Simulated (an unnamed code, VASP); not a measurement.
**Two plane-wave programs on Si**

```
CELL_PARAMETERS angstrom
-3.48830 3.48830 1.91868
3.48830 -3.48830 1.91868
3.48830 3.48830 -1.91868
ATOMIC_POSITIONS crystal
Si 0.17873 0.17873 0.35746
Si 0.82127 0.82127 0.64254
Si 0.17873 0.82127 0.00000
Si 0.82127 0.17873 0.00000
```

Change from the starting cell: engineering shear strain xy +0.0000, equal normal strain along x and y +0.0500.

Alike in both runs: task single point; functional PBEsol; k mesh 10 × 10 × 10; occupations gaussian, width 0.03 eV; no spin polarisation.

|  | VASP | unnamed code |
| --- | --- | --- |
| version | VASP 6.6.1 | unnamed code |
| potentials or method | VASP PAW PBE potentials, release 64 (Si) | scalar-relativistic, plane waves, PAW |
| plane-wave cutoff (eV) | 520 | 420 |
| valence electrons in the cell | 16 | 16 |

The unnamed code gave:

* gap on the k mesh at the Fermi level (eV): 0.29
* least direct gap on the mesh (eV): 0.95
* pressure (GPa): -6.6
* traceless stress, the component that is largest in VASP (GPa): 4.34
* rms of the force components (eV/Å): 0.262

Question: Which values does VASP return?

Answer: gap on the k mesh at the Fermi level (eV): 0.28; least direct gap on the mesh (eV): 0.94; pressure (GPa): -6.5; traceless stress, the component that is largest in VASP (GPa): 4.36; rms of the force components (eV/Å): 0.263.

VASP's potentials were made for PBE, not for PBEsol, and the unnamed code warns of the same on its side. Atom by atom the forces differ by 0.001 eV/Å (rms over components).

Cost of the runs:

|  | VASP | unnamed code |
| --- | --- | --- |
| wall time | not given | 9.3 s |
| run on | 1 core | 1 thread |
| processor | Intel Xeon 8259CL | Intel Xeon Platinum 8375C (Ice Lake) |
| launch command | `mpirun -np 1 vasp_std > vasp.out` | `dft run input.yaml --threads 1 --pin off --max-ram 2048MiB --backend cpu --events-out ev --progress --plain --runs-dir out` |

Each time is that of a single run on a host shared with other jobs, which can slow it. A run may also have computed things that aren't shown. The unnamed code was a development build.
